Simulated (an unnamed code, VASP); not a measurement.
Two plane-wave programs on TePdS

The input POSCAR:

```
TePdS
1.0
    3.7621815167      0.0000000000      0.0000000000
   -1.8810907584      3.2581447671      0.0000000000
    0.0000000000      0.0000000000     30.1798613056
Pd S Te
1 1 1
Direct
    0.0000000000      0.0000000000      0.3011075238
    0.3333333333      0.6666666667      0.3405469110
    0.6666666667      0.3333333333      0.2529818834
```

INCAR.step1

```
SYSTEM = TePdS
ALGO     = Normal         ! electronic algorithm
DIPOL    = 0.5 0.5 0.298
EDIFF    = 1E-4           ! SCF threshold, eV
ENCUT    = 520            ! plane-wave cutoff, eV
GGA      = PE             ! functional
IDIPOL   = 3            
ISMEAR   = 0              ! smearing method
LASPH    = .True.         ! aspherical terms in the spheres
LCHARG   = .False.        ! write CHGCAR
LDIPOL   = .True.       
LREAL    = .False.        ! projectors in reciprocal space
LWAVE    = .True.         ! write WAVECAR
NBANDS   = 18             ! bands
NELM     = 60             ! most SCF steps
PREC     = Accurate       ! precision mode
SIGMA    = 0.01           ! smearing width, eV
```

INCAR.step2

```
SYSTEM = TePdS
ALGO     = Normal         ! electronic algorithm
DIPOL    = 0.5 0.5 0.298
EDIFF    = 1E-6           ! SCF threshold, eV
ENCUT    = 520            ! plane-wave cutoff, eV
IDIPOL   = 3            
ISIF     = 2              ! what is computed and relaxed
ISMEAR   = 0              ! smearing method
ISTART   = 1            
LASPH    = .True.         ! aspherical terms in the spheres
LCHARG   = .True.         ! write CHGCAR
LDIPOL   = .True.       
LELF     = .True.         ! ELF
LMIXTAU  = .True.       
LREAL    = .False.        ! projectors in reciprocal space
LVACPOTAV= .True.       
LVHAR    = .True.       
LWAVE    = .False.        ! write WAVECAR
METAGGA  = R2SCAN         ! meta-GGA
NBANDS   = 18             ! bands
NELM     = 60             ! most SCF steps
PREC     = Accurate       ! precision mode
SIGMA    = 0.01           ! smearing width, eV
```

KPOINTS

```
k-points
0
Gamma
  12 12 1
  0 0 0
```

Input for the unnamed code:

```yaml
crystal:
  lattice:
    - [3.7621815167, 0.0, 0.0]
    - [-1.8810907584, 3.2581447671, 0.0]
    - [0.0, 0.0, 30.1798613056]
  atoms:
    - { symbol: Pd, position: [0.0, 0.0, 0.3011075238] }
    - { symbol: S, position: [0.3333333333, 0.6666666667, 0.340546911] }
    - { symbol: Te, position: [0.6666666667, 0.3333333333, 0.2529818834] }
  periodic: [true, true, false]
kpoints:
  mp_grid: { grid: [12, 12, 1] }
  band_path:
    path:
      - [0.0, 0.0, 0.0]
      - [0.5, 0.0, 0.0]
      - [0.3333333333, 0.3333333333, 0.0]
      - [0.2, 0.0, 0.0]
    npoints: 1
hamiltonian:
  xc: r2scan
scf:
  occupations: { method: fixed }
  n_extra_bands: 4
output:
  forces: true
  stress: true
  eigenvalues: true
```

Alike in both runs: task single point; functional r2SCAN; k mesh 12 × 12 × 1; no spin polarisation.

|  | VASP | unnamed code |
| --- | --- | --- |
| version | VASP 6.6.1 | unnamed code |
| potentials or method | VASP PAW PBE potentials, release 64 (Pd, S, Te) | plane waves, PAW |
| plane-wave cutoff (eV) | 520 | 500 |
| occupations | gaussian, width 0.01 eV | fixed |
| valence electrons in the cell | 22 | 40 |

The unnamed code gave:

| Item | Value |
| --- | --- |
| gap on the k mesh at the Fermi level (eV) | 0.49 |
| rms of the force components (eV/Å) | 0.000 |

**Question.** What did VASP give for the same quantities?

**Answer.** gap on the k mesh at the Fermi level (eV): 0.50; rms of the force components (eV/Å): 0.005.

VASP's potentials were made for PBE, not for r2SCAN. Atom by atom the forces differ by 0.005 eV/Å (rms over components). VASP's potentials hold 22 valence electrons a cell and the unnamed code's 40, so a difference there can come from the potentials and not from the codes.

Neither program's run includes spin-orbit coupling.

Time and hardware:

- unnamed code: 17 s of wall time on 4 threads of an Intel Xeon Platinum 8259CL (Skylake/Cascade Lake), started by `dft run input.yaml --threads 4 --pin off --max-ram 5529MiB --backend cpu --events-out ev --progress --plain --runs-dir out`.

Each run was timed once on a host shared with other jobs, which can slow it. A time includes anything else that the run computed. The unnamed code was a development build.
